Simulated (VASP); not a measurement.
# BAs in VASP: single point with RPBE+D3(BJ)

Aim: the single point of BAs with RPBE+D3(BJ).

Program: VASP 6.6.1. These are calculated values, not measurements. Logs are shortened: lines on timing, memory, paths and dates and some standing lists are left out, and cuts for length are marked.

**1. The cell of the first run**

The cell holds a slab with vacuum, 4 atoms: a = 3.375 Å, b = 3.375 Å, c = 17.500 Å, α = 90.00°, β = 90.00°, γ = 120.00°.

**2. Single point, RPBE+D3(BJ)**

File INCAR:

```
ALGO     = Normal         # electronic algorithm
DIPOL    = 0.5 0.5 0.352
EDIFF    = 1E-6           # SCF threshold, eV
ENCUT    = 420            # plane-wave cutoff, eV
GGA      = RP             # functional
GGA_COMPAT= F            
IDIPOL   = 3            
ISIF     = 2              # what is computed and relaxed
ISMEAR   = 0              # smearing method
IVDW     = 12             # dispersion correction
LASPH    = T              # aspherical terms in the spheres
LCHARG   = F              # write CHGCAR
LDIPOL   = T            
LREAL    = F              # projectors in reciprocal space
LWAVE    = F              # write WAVECAR
NBANDS   = 16             # bands
NELM     = 120            # most SCF steps
NELMDL   = -8           
PREC     = Accurate       # precision mode
SIGMA    = 0.05           # smearing width, eV
```

File KPOINTS:

```
k-points
0
Gamma
  9 9 1
```

File POSCAR:

```
BAs
1.0
    3.3752581671      0.0000000000      0.0000000000
   -1.6876290836      2.9230593170      0.0000000000
    0.0000000000      0.0000000000     17.5000000000
B As
2 2
Direct
    0.3333333333      0.6666666667      0.2571428571
    0.3333333333      0.6666666667      0.4474285714
    0.6666666667      0.3333333333      0.2571428571
    0.6666666667      0.3333333333      0.4474285714
```

Potentials or basis: VASP PAW PBE potentials, release 64 (B, As).

Command:

```console
$ cat potpaw_PBE.64/B/POTCAR potpaw_PBE.64/As/POTCAR > POTCAR
$ mpirun -np 1 vasp_std > vasp.out
```

OUTCAR:

```text
EDIFF = 1E-6
   ENCUT = 420
   GGA = RP
   ISIF = 2
   ISMEAR = 0
   IVDW = 12
   LASPH = T
   LREAL = F
   NELM = 120
   NELMDL = -8
   PREC = Accurate
 IVDW          = 12

 ion  position               nearest neighbor table
   1  0.333  0.667  0.257-   3 1.95   3 1.95   3 1.95
   2  0.333  0.667  0.447-   4 1.95   4 1.95   4 1.95
   3  0.667  0.333  0.257-   1 1.95   1 1.95   1 1.95
   4  0.667  0.333  0.447-   2 1.95   2 1.95   2 1.95

  LATTYP: Found a hexagonal cell.
 ALAT       =     3.3752581671
 C/A-ratio  =     5.1847885802

  Lattice vectors:

 A1 = (   3.3752581671,   0.0000000000,   0.0000000000)
 A2 = (  -1.6876290836,   2.9230593170,   0.0000000000)
 A3 = (   0.0000000000,   0.0000000000,  17.5000000000)

Analysis of symmetry for initial positions (statically):
=====================================================================
 Subroutine PRICEL returns:
 Original cell was already a primitive cell.

 Routine SETGRP: Setting up the symmetry group for a
 hexagonal supercell.

 Subroutine GETGRP returns: Found 12 space group operations
 (whereof  6 operations were pure point group operations)
 out of a pool of 24 trial point group operations.

The static configuration has the point symmetry C_3v.
 The point group associated with its full space group is D_3h.

Analysis of symmetry for dynamics (positions and initial velocities):
=====================================================================
 Subroutine PRICEL returns:
 Original cell was already a primitive cell.

 Routine SETGRP: Setting up the symmetry group for a
 hexagonal supercell.

 Subroutine GETGRP returns: Found 12 space group operations
 (whereof  6 operations were pure point group operations)
 out of a pool of 24 trial point group operations.

The dynamic configuration has the point symmetry C_3v.
 The point group associated with its full space group is D_3h.

 Subroutine INISYM returns: Found 12 space group operations
 (whereof  6 operations are pure point group operations),
 and found     1 'primitive' translations

----------------------------------------------------------------------------------------

                                     Primitive cell

  volume of cell :     172.6564

  direct lattice vectors                    reciprocal lattice vectors
     3.375258167  0.000000000  0.000000000     0.296273633  0.171053662  0.000000000
    -1.687629084  2.923059317  0.000000000     0.000000000  0.342107324  0.000000000
     0.000000000  0.000000000 17.500000000     0.000000000  0.000000000  0.057142857

  length of vectors
     3.375258167  3.375258167 17.500000000     0.342107324  0.342107324  0.057142857

  position of ions in fractional coordinates (direct lattice)
     0.333333333  0.666666667  0.257142857
     0.333333333  0.666666667  0.447428571
     0.666666667  0.333333333  0.257142857
     0.666666667  0.333333333  0.447428571

  ion indices of the primitive-cell ions
   primitive index   ion index
                 1           1
                 2           2
                 3           3
                 4           4

----------------------------------------------------------------------------------------

 KPOINTS: k-points

Automatic generation of k-mesh.
 Grid dimensions read from file:
 generate k-points for:    9    9    1

 Generating k-lattice:

  Cartesian coordinates                     Fractional coordinates (reciprocal lattice)
     0.032919293  0.019005962  0.000000000     0.111111111  0.000000000  0.000000000
     0.000000000  0.038011925  0.000000000     0.000000000  0.111111111  0.000000000
     0.000000000  0.000000000  0.057142857     0.000000000  0.000000000  1.000000000

  Length of vectors
     0.038011925  0.038011925  0.057142857

  Shift w.r.t. Gamma in fractional coordinates (k-lattice)
     0.000000000  0.000000000  0.000000000

 Subroutine IBZKPT returns following result:
 ===========================================

 Found     12 irreducible k-points:

 Following reciprocal coordinates:
            Coordinates               Weight
  0.000000  0.000000  0.000000      1.000000
  0.111111 -0.000000  0.000000      6.000000
  0.222222 -0.000000  0.000000      6.000000
  0.333333  0.000000  0.000000      6.000000
  0.444444 -0.000000  0.000000      6.000000
  0.111111  0.111111  0.000000      6.000000
  0.222222  0.111111  0.000000     12.000000
  0.333333  0.111111  0.000000     12.000000
  0.444444  0.111111  0.000000      6.000000
  0.222222  0.222222  0.000000      6.000000
  0.333333  0.222222  0.000000     12.000000
  0.333333  0.333333  0.000000      2.000000
   k-points           NKPTS =     12   k-points in BZ     NKDIM =     12   number of bands    NBANDS=     16
   number of dos      NEDOS =    301   number of ions     NIONS =      4
   total plane-waves  NPLWV =  69120
   dimension x,y,z NGX =    24 NGY =   24 NGZ =  120
   dimension x,y,z NGXF=    48 NGYF=   48 NGZF=  240
   ions per type =               2   2
   NGX,Y,Z   is equivalent  to a cutoff of  11.82, 11.82, 11.40 a.u.
   NGXF,Y,Z  is equivalent  to a cutoff of  23.64, 23.64, 22.80 a.u.
 SYSTEM =  unknown system
   PREC   = accura    normal or accurate (medium, high low for compatibility)
   ISTART =      0    job   : 0-new  1-cont  2-samecut
   ICHARG =      2    charge: 1-file 2-atom 10-const
   ISPIN  =      1    spin polarized calculation?
   LNONCOLLINEAR =      F non collinear calculations
   LSORBIT =      F    spin-orbit coupling
   LASPH  =      T    aspherical Exc in radial PAW
   ENCUT  =  420.0 eV  30.87 Ry    5.56 a.u.   5.64  5.64 29.24*2*pi/ulx,y,z
   NELM   =    120;   NELMIN=  2; NELMDL= -8     # of ELM steps
   EDIFF  = 0.1E-05   stopping-criterion for ELM
   LREAL  =      F    real-space projection
   EDIFFG = 0.1E-04   stopping-criterion for IOM
   NSW    =      0    number of steps for IOM
   IBRION =     -1    ionic relax: 0-MD 1-quasi-New 2-CG
   NFREE  =      0    steps in history (QN), initial steepest desc. (CG)
   ISIF   =      2    stress and relaxation
   ISYM   =      2    0-nonsym 1-usesym 2-fastsym
   POTIM  = 0.5000    time-step for ionic-motion
   TEBEG  =    0.0;   TEEND  =   0.0 temperature during run
   PSTRESS=    0.0 pullay stress
   NELECT =      16.0000    total number of electrons
   NUPDOWN=      -1.0000    fix difference up-down
   EMIN   =  10.00;   EMAX   =-10.00  energy-range for DOS
   EFERMI =   0.00;   METHOD = LEGACY
   ISMEAR =     0;   SIGMA  =   0.05  broadening in eV -4-tet -1-fermi 0-gaus
   EFERMI_NEDOS =   21; number of points for ismear=-14 and -15
   IALGO  =     38    algorithm
   IMIX   =      4    mixing-type and parameters
     AMIX     =   0.40;   BMIX     =  1.00
     AMIX_MAG =   1.60;   BMIX_MAG =  1.00
  volume/ion in A,a.u.               =      43.16       291.29
  Fermi-wavevector in a.u.,A,eV,Ry     =   0.740833  1.399972  7.467343  0.548834
  Thomas-Fermi vector in A             =   1.835330
   LORBIT       =      0    0 simple, 1 ext, 2 COOP (PROOUT), +10 PAW based schemes
   GGA     = RP    functional components
   LHFCALC =     F    Hartree Fock is set to
   AEXX    =    0.0000 exact exchange contribution
   IVDW    =    12    specifies the selected vdW correction
   LEPSILON=     F    determine dielectric tensor
   LRPA    =     F    only Hartree local field effects (RPA)
 non-spin polarized calculation
 Gauss-broadening in eV      SIGMA  =   0.05
  energy-cutoff  :      420.00
  volume of cell :      172.66
 maximum number of plane-waves:      3407
 NGX is ok and might be reduce to    24
   NGX = 11   NGY = 11   NGZ = 59

 dipolmoment           0.000000      0.000000      0.000208 electrons x Angstroem

 number of electron      15.9999998 magnetization

 dipolmoment           0.000000      0.000000     -0.000000 electrons x Angstroem

 Free energy of the ion-electron system (eV)
  ---------------------------------------------------
  ext. energy  EPLUGINS =         0.00000000
  ---------------------------------------------------
  free energy    TOTEN  =       -19.73717353 eV

  energy without entropy =      -19.73715683  energy(sigma->0) =      -19.73716518

 E-fermi :  -1.1383     XC(G=0):  -4.2757

 val. band max:       -1.2627037919   @ k =   0.3333   0.2222   0.0000
 cond. band min:      -1.0205267493   @ k =   0.4444   0.1111   0.0000
 fundamental gap:      0.2421770426
 Fermi energy:        -1.1382872560

 k-point     1 :       0.0000    0.0000    0.0000
  band No.  band energies     occupation
      1     -15.6569      2.00000
      2     -15.2097      2.00000
      3      -6.4634      2.00000
      4      -4.4114      2.00000
      5      -3.1537      2.00000
      6      -3.1537      2.00000
[... 8 lines left out ...]
     15       3.4503      0.00000
     16       3.4503      0.00000

 k-point     2 :       0.1111   -0.0000    0.0000
  band No.  band energies     occupation
      1     -15.4837      2.00000
      2     -15.0384      2.00000
      3      -6.2694      2.00000
      4      -4.2505      2.00000
      5      -4.2227      2.00000
      6      -3.9930      2.00000
[... 8 lines left out ...]
     15       4.1130      0.00000
     16       4.1538      0.00000

 k-point     3 :       0.2222   -0.0000    0.0000
  band No.  band energies     occupation
      1     -14.9755      2.00000
      2     -14.5361      2.00000
      3      -6.3005      2.00000
      4      -5.9778      2.00000
      5      -5.6972      2.00000
      6      -4.2402      2.00000
[... 8 lines left out ...]
     15       4.7108      0.00000
     16       5.6113      0.00000
[... 134 lines left out ...]
 k-point    11 :       0.3333    0.2222    0.0000
  band No.  band energies     occupation
      1     -13.0093      2.00000
      2     -12.5953      2.00000
      3      -9.5836      2.00000
      4      -9.1991      2.00000
      5      -7.0907      2.00000
      6      -6.7836      2.00000
[... 8 lines left out ...]
     15       6.2533      0.00000
     16       6.8677      0.00000

 k-point    12 :       0.3333    0.3333    0.0000
  band No.  band energies     occupation
      1     -12.6922      2.00000
      2     -12.2834      2.00000
      3      -9.7107      2.00000
      4      -9.3207      2.00000
      5      -7.7229      2.00000
      6      -7.4020      2.00000
[... 8 lines left out ...]
     15       6.8855      0.00000
     16       7.5753      0.00000

------------------------ aborting loop because EDIFF is reached ----------------------------------------

 vacuum level on the upper side and lower side of the slab       (xc-potential included)        -0.081        -0.080

 Edisp (eV)   -3.32935

 E8    (eV) :    -1.9366

  FORCE on cell =-STRESS in cart. coord.  units (eV):
  Direction    XX          YY          ZZ          XY          YZ          ZX
  --------------------------------------------------------------------------------------
  -------------------------------------------------------------------------------------
  Total      -2.92198    -2.92198     1.45400     0.00000     0.00000     0.00000
  in kB     -27.11474   -27.11474    13.49249     0.00000     0.00000     0.00000
  external pressure =      -13.58 kB  Pullay stress =        0.00 kB

 VOLUME and BASIS-vectors are now :
 -----------------------------------------------------------------------------
  energy-cutoff  :      420.00
  volume of cell :      172.66
      direct lattice vectors                 reciprocal lattice vectors
     3.375258167  0.000000000  0.000000000     0.296273633  0.171053662  0.000000000
    -1.687629084  2.923059317  0.000000000     0.000000000  0.342107324  0.000000000
     0.000000000  0.000000000 17.500000000     0.000000000  0.000000000  0.057142857

 POSITION                                       TOTAL-FORCE (eV/Angst)
 -----------------------------------------------------------------------------------
     -0.00000      1.94871      4.50000         0.000000     -0.000000     -0.263364
     -0.00000      1.94871      7.83000         0.000000     -0.000000      0.263364
      1.68763      0.97435      4.50000        -0.000000      0.000000     -0.179229
      1.68763      0.97435      7.83000        -0.000000      0.000000      0.179229
 -----------------------------------------------------------------------------------
    total drift:                                0.000001     -0.000001     -0.000012

  FREE ENERGIE OF THE ION-ELECTRON SYSTEM (eV)
  ---------------------------------------------------
  free  energy   TOTEN  =       -23.0665194528 eV

  energy  without entropy=      -23.0665027512  energy(sigma->0) =      -23.06651110

 vacuum level on the upper side and lower side of the slab         3.429         3.427
```

Wall time 34 s (1 thread of Intel Xeon 8481C, shared host); peak memory 0.25 GiB.

Results:

```
Free energy                : -23.0665 eV
Largest force              : 0.263 eV/Å
Band gap on the k mesh     : 0.24 eV (least direct gap 0.31 eV)
Dispersion energy per atom : -0.832 eV
```

Forces on the atoms (eV/Å):
```
B    0.000  0.000 -0.263
B    0.000  0.000  0.263
As   0.000  0.000 -0.179
As   0.000  0.000  0.179
```

Levels at points of the mesh, in eV from the valence-band top:
```csv
k point,band 5,band 6,band 7,band 8,band 9,band 10,band 11,band 12
"(0.00, 0.00, 0.00)",-1.89,-1.89,-1.70,-1.70,3.11,3.62,3.85,4.19
```

Caveat: semilocal functionals underestimate gaps, and a narrow one can read as zero; the PAW data sets were made with another functional, which shifts forces and pressure a little.
